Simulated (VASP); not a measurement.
**VO2: single point with LDA**

VO2:

```
V O
1.0
     4.58961    0.00000    0.00000
     0.00000    4.58961    0.00000
     0.00000    0.00000    2.90675
V O
2 4
Direct
  0.00000 0.00000 0.00000
  0.50000 0.50000 0.50000
  0.30500 0.30500 0.00000
  0.19500 0.80500 0.50000
  0.69500 0.69500 0.00000
  0.80500 0.19500 0.50000
```

* Program: VASP 6.6.1
* Task: single point
* Functional: LDA
* Potentials or basis: VASP PAW LDA potentials, release 64 (V_sv, O)
* Cutoff: 600 eV
* k mesh: 5 × 5 × 8
* Occupations: fermi-dirac, width 0.05 eV
* Spin: collinear spin, ferromagnetic start
* Starting moments: [2.0, 2.0, 0.0, 0.0, 0.0, 0.0] μB
* Dipole correction: no
* Further INCAR settings: ALGO = Normal; EDIFF = 1e-06; NBANDS = 38

```json
{
  "Pressure": "-18.5 GPa",
  "Largest force": "0.216 eV/Å",
  "Band gap on the k mesh": "zero (filled and empty bands overlap)",
  "Net moment": "1.96 μB per cell",
  "Site moments": "V +0.99; O -0.04 μB",
  "Valence electrons inside the program's atomic spheres": "V 11.49; O 5.00"
}
```

Forces in eV/Å, atoms in the order of the input:
```
V    0.000  0.000  0.000
V    0.000  0.000  0.000
O   -0.153 -0.153  0.000
O    0.153 -0.153  0.000
O    0.153  0.153  0.000
O   -0.153  0.153  0.000
```

Stress tensor (GPa, compression positive):
```
-15.71   0.00   0.00
  0.00 -15.71   0.00
  0.00   0.00 -24.08
```

Levels at points of the mesh, in eV from the Fermi level:
Spin up:
| k point | band 22 | band 23 | band 24 | band 25 | band 26 | band 27 | band 28 | band 29 | band 30 | band 31 |
| --- | --- | --- | --- | --- | --- | --- | --- | --- | --- | --- |
| (0.00, 0.00, 0.00) | -1.92 | -1.92 | -1.60 | -0.87 | -0.57 | -0.35 | -0.35 | -0.20 | 1.58 | 1.80 |
| (0.00, 0.00, 0.50) | -3.94 | -3.15 | -3.15 | 0.31 | 0.31 | 0.32 | 0.32 | 1.09 | 1.09 | 2.71 |
Spin down:
| k point | band 22 | band 23 | band 24 | band 25 | band 26 | band 27 |
| --- | --- | --- | --- | --- | --- | --- |
| (0.00, 0.00, 0.00) | -1.96 | -1.96 | -1.55 | 0.02 | 0.19 | 0.61 |
| (0.00, 0.00, 0.50) | -3.84 | -3.10 | -3.10 | 1.10 | 1.10 | 1.21 |

Run time: 3.2 min on 1 thread of Oxide Virtual Turin-like Processor (shared host), peak memory 0.21 GiB.

Caveat: the stress differs along the axes, from -24 to -16 GPa; semilocal functionals often make such compounds metallic where correlation or magnetic order opens a gap, which also shifts bond lengths. With open d or f shells a metallic result of LDA can be an artefact of self-interaction; +U or a hybrid may open a gap.
